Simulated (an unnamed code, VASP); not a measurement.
# Two plane-wave programs on HfHO2

```xyz
4
Lattice="3.2429 0.0000 0.0000 -1.6215 2.8084 0.0000 0.0000 0.0000 18.9471" Properties=species:S:1:pos:R:3 pbc="T T T"
Hf    0.0000    0.0000    4.9735
O     0.0000    1.8723    5.9471
O     1.6215    0.9361    4.0000
H     1.0810    1.2482    6.0371
```

Alike in both runs: task single point; functional PBE; dispersion D3(BJ); k mesh 9 × 9 × 1; occupations gaussian, width 0.05 eV; collinear spin.

|  | VASP | unnamed code |
| --- | --- | --- |
| version | VASP 6.6.1 | unnamed code |
| potentials or method | VASP PAW PBE potentials, release 64 (Hf_pv, O, H) | scalar-relativistic, plane waves, PAW |
| plane-wave cutoff (eV) | 520 | 420 |
| valence electrons in the cell | 23 | 39 |

The unnamed code gave:

- gap on the k mesh at the Fermi level (eV): none
- rms of the force components (eV/Å): 1.353
- net moment per atom (μB): 0.03
- size of the moment on the site where the two differ most (μB): 0.01

**Question.** Which values does VASP return?

**Answer.** gap on the k mesh at the Fermi level (eV): none; rms of the force components (eV/Å): 1.321; net moment per atom (μB): 0.03; size of the moment on the site where the two differ most (μB): 0.03.

Site moments also hang on the region over which each program counts them. Atom by atom the forces differ by 0.079 eV/Å (rms over components). A gap of «none» marks a metal or a gap that the smearing closes. VASP's potentials hold 23 valence electrons a cell and the unnamed code's 39, so a difference there can come from the potentials and not from the codes. The unnamed code's warnings: stability check not made, xc potential rough in thin density.

Neither program's run includes spin-orbit coupling.

Run times:

- unnamed code: 46 s of wall time on 1 thread of an Arm Neoverse V2, started by `dft run input.yaml --threads 1 --pin off --max-ram 3072MiB --backend cpu --events-out ev --progress --plain --runs-dir out`.

Each run was timed once on a host shared with other jobs, which can slow it. A time includes anything else that the run computed. The unnamed code was a development build. These times show the scale of the cost.
